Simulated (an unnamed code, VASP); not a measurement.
Given: the input of a run of the unnamed code on Be2C.

The input input.yaml:

```yaml
crystal:
  lattice:
    - [0.0, 2.1793381662, 2.1793381662]
    - [2.1793381662, 0.0, 2.1793381662]
    - [2.1793381662, 2.1793381662, 0.0]
  atoms:
    - { symbol: C, position: [0.0, 0.0, 0.0] }
    - { symbol: Be, position: [0.75, 0.75, 0.75] }
    - { symbol: Be, position: [0.25, 0.25, 0.25] }
kpoints:
  mp_grid: { grid: [11, 11, 11] }
scf:
  occupations: { method: fermi_dirac, width: 0.05 }
hamiltonian:
  xc: pbesol
  pseudopotentials: { kind: all_electron, lapw: { basis_error: 0.001 } }
output:
  forces: true
  stress: true
  eigenvalues: true
```

Potentials or basis: all-electron LAPW, scalar-relativistic.

Run with:

```sh
$ dft run input.yaml --threads 2 --pin off --max-ram 8192MiB --backend cpu --events-out ev --progress --plain --runs-dir out
```

Problem. Set up the same calculation for VASP 6.6.1. Potentials there: VASP PAW PBE potentials, release 64 (C, Be).

Solution. As run (the cutoff follows the program's own potentials):

INCAR

```
PREC     = Accurate       # precision mode
ENCUT    = 600            # plane-wave cutoff, eV
EDIFF    = 1E-6           # SCF threshold, eV
ISMEAR   = -1             # smearing method
SIGMA    = 0.05           # smearing width, eV
LREAL    = False          # projectors in reciprocal space
LASPH    = True           # aspherical terms in the spheres
NELM     = 120            # most SCF steps
ALGO     = Normal         # electronic algorithm
ISIF     = 2              # what is computed and relaxed
LWAVE    = False          # write WAVECAR
LCHARG   = False          # write CHGCAR
GGA      = PS             # functional
NBANDS   = 11             # bands
GGA_COMPAT= False
```

File KPOINTS:

```
regular mesh
0
Gamma
  11 11 11
```

File POSCAR:

```
Be2C
1.0
    0.0000000000      2.1793381662      2.1793381662
    2.1793381662      0.0000000000      2.1793381662
    2.1793381662      2.1793381662      0.0000000000
C Be
1 2
Direct
    0.0000000000      0.0000000000      0.0000000000
    0.7500000000      0.7500000000      0.7500000000
    0.2500000000      0.2500000000      0.2500000000
```

Potentials or basis: VASP PAW PBE potentials, release 64 (C, Be).

The run is started by

```console
$ cat potpaw_PBE.64/C/POTCAR potpaw_PBE.64/Be/POTCAR > POTCAR
$ mpirun -np 1 vasp_std > vasp.out
```

Both were run:

|  | VASP | unnamed code | unnamed code less VASP |
| --- | --- | --- | --- |
| gap on the k mesh at the Fermi level (eV) | 1.15 | 1.16 | +0.010 |
| least direct gap on the mesh (eV) | 4.05 | 4.05 | +0.004 |
| pressure (GPa) | -5.9 | -6.6 | -0.68 |

VASP's potentials were made for PBE, not for PBEsol. The unnamed code ran all-electron here, and VASP with PAW potentials.

Time and hardware:

|  | unnamed code | VASP |
| --- | --- | --- |
| wall time | 6.4 s | not given |
| run on | 2 threads | 1 core |
| processor | AMD EPYC 7571 | Intel Xeon 8259CL |
| launch command | `dft run input.yaml --threads 2 --pin off --max-ram 8192MiB --backend cpu --events-out ev --progress --plain --runs-dir out` | `mpirun -np 1 vasp_std > vasp.out` |

Each run was timed once on a host shared with other jobs, which can slow it. A time includes anything else that the run computed. The unnamed code was a development build.
